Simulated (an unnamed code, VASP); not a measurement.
**GaSb in VASP and in the unnamed code**

The input INCAR:

```
  PREC = Accurate
  ENCUT = 520
  EDIFF = 1E-7
  ISMEAR = 0
  SIGMA = 0.15
  LREAL = F
  LASPH = T
  NELM = 100
  ALGO = Normal
  ISIF = 2
  LWAVE = F
  LCHARG = F
  GGA = PS
  NBANDS = 16
```

File KPOINTS:

```
Automatic mesh
0
Gamma
  18 18 18
```

POSCAR

```
GaSb
1.0
    0.0000000000      3.1320044496      3.0556140972
    3.1320044496      0.0000000000      3.0556140972
    3.1320044496      3.1320044496      0.0000000000
Ga Sb
1 1
Direct
    0.0000000000      0.0000000000      0.0000000000
    0.7500000000      0.7500000000      0.7500000000
```

Input for the unnamed code:

```yaml
crystal:
  lattice:
    - [0.0, 3.1320044496, 3.0556140972]
    - [3.1320044496, 0.0, 3.0556140972]
    - [3.1320044496, 3.1320044496, 0.0]
  atoms:
    - { symbol: Ga, position: [0.0, 0.0, 0.0] }
    - { symbol: Sb, position: [0.75, 0.75, 0.75] }
basis:
  ecutwfc: 420
kpoints:
  mp_grid: { grid: [18, 18, 18] }
hamiltonian:
  xc: pbesol
scf:
  occupations: { method: gaussian, width: 0.15 }
output:
  forces: true
  stress: true
  eigenvalues: true
```

Change from the starting cell: strain +0.025 along x and y, +0.000 along z, atoms carried along.

Alike in both runs: task single point; functional PBEsol; k mesh 18 × 18 × 18; occupations gaussian, width 0.15 eV; no spin polarisation.

```csv
,VASP,unnamed code
version,VASP 6.6.1,unnamed code
potentials or method,"VASP PAW PBE potentials, release 64 (Ga_d, Sb)","scalar-relativistic, plane waves, PAW"
plane-wave cutoff (eV),520,420
valence electrons in the cell,18,28
```

VASP gave:

| Property | Result |
| --- | --- |
| gap on the k mesh at the Fermi level (eV) | none |
| pressure (GPa) | -2.2 |
| traceless stress, the component that is largest in VASP (GPa) | 0.68 |

Question: What did the unnamed code give for the same quantities?

Answer: gap on the k mesh at the Fermi level (eV): none; pressure (GPa): -2.3; traceless stress, the component that is largest in VASP (GPa): 0.68.

VASP's potentials were made for PBE, not for PBEsol. A gap of «none» marks a metal or a gap that the smearing closes. The functional is the same, so the differences come from potentials, cutoffs and numerics. VASP's potentials hold 18 valence electrons a cell and the unnamed code's 28, so a difference there can come from the potentials and not from the codes.

Spin-orbit coupling is off throughout.

How long it took:

|  | VASP | unnamed code |
| --- | --- | --- |
| wall time | not given | 9.9 s |
| run on | 1 core | 2 threads |
| processor | Intel Xeon 6975P-C (Granite Rapids) | Intel Xeon 6975P-C (Granite Rapids) |
| launch command | `mpirun -np 1 vasp_std > vasp.out` | `dft run input.yaml --threads 2 --pin off --max-ram 5120MiB --backend cpu --events-out ev --progress --plain --runs-dir out` |

Each time is that of a single run on a host shared with other jobs, which can slow it. A time includes anything else that the run computed. The unnamed code was a development build. These times show the scale of the cost.
